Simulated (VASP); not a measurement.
Crystal: C.

```
C
1.0
     0.00000    1.78578    1.78578
     1.78578    0.00000    1.78578
     1.78578    1.78578    0.00000
C
2
Direct
  0.00000 0.00000 0.00000
  0.25000 0.25000 0.25000
```

Base run:

* Program: VASP 6.6.1
* Functional: LDA
* Potentials or basis: VASP PAW LDA potentials, release 64 (C)
* Cutoff: 600 eV
* k mesh: 13 × 13 × 13
* Occupations: fermi-dirac, width 0.05 eV
* Spin: no spin polarisation

Its results: band gap on the k mesh 4.10 eV, indirect (least direct gap 5.53 eV); pressure -14.1 GPa.

Question: After a change of settings the same cell gave: band gap on the k mesh 4.10 eV, indirect (least direct gap 5.53 eV); pressure -13.3 GPa. Which change was it?
A. cutoff from 600 eV to 520 eV; further incar settings from ALGO = Normal; EDIFF = 1e-06; NBANDS = 11 to ALGO = Normal; EDIFF = 1e-08; NBANDS = 11
B. functional from LDA to PBEsol; potentials or basis from VASP PAW LDA potentials, release 64 (C) to VASP PAW PBE potentials, release 64 (C)
C. functional from LDA to r2SCAN; potentials or basis from VASP PAW LDA potentials, release 64 (C) to VASP PAW PBE potentials, release 64 (C); cutoff from 600 eV to 660 eV
D. functional from LDA to PBE; potentials or basis from VASP PAW LDA potentials, release 64 (C) to VASP PAW PBE potentials, release 64 (C); cutoff from 600 eV to 520 eV

Answer: A.

Run times: 5 timed runs behind this (inputs of 2 atoms) took 6.8 to 92 s of wall time each (median 13 s), on one MPI rank of AMD EPYC 7R43 (Zen 3) or Intel Xeon Platinum 8559C (Emerald Rapids). Of these: PBE single point, 6.8 s; LDA single point, 13 s; PBEsol single point, 16 s; r2SCAN single point, 92 s. Launch command: `mpirun -np 1 vasp_std > vasp.out`. This isn't a like-for-like benchmark. The hosts were shared, so the times are rough.
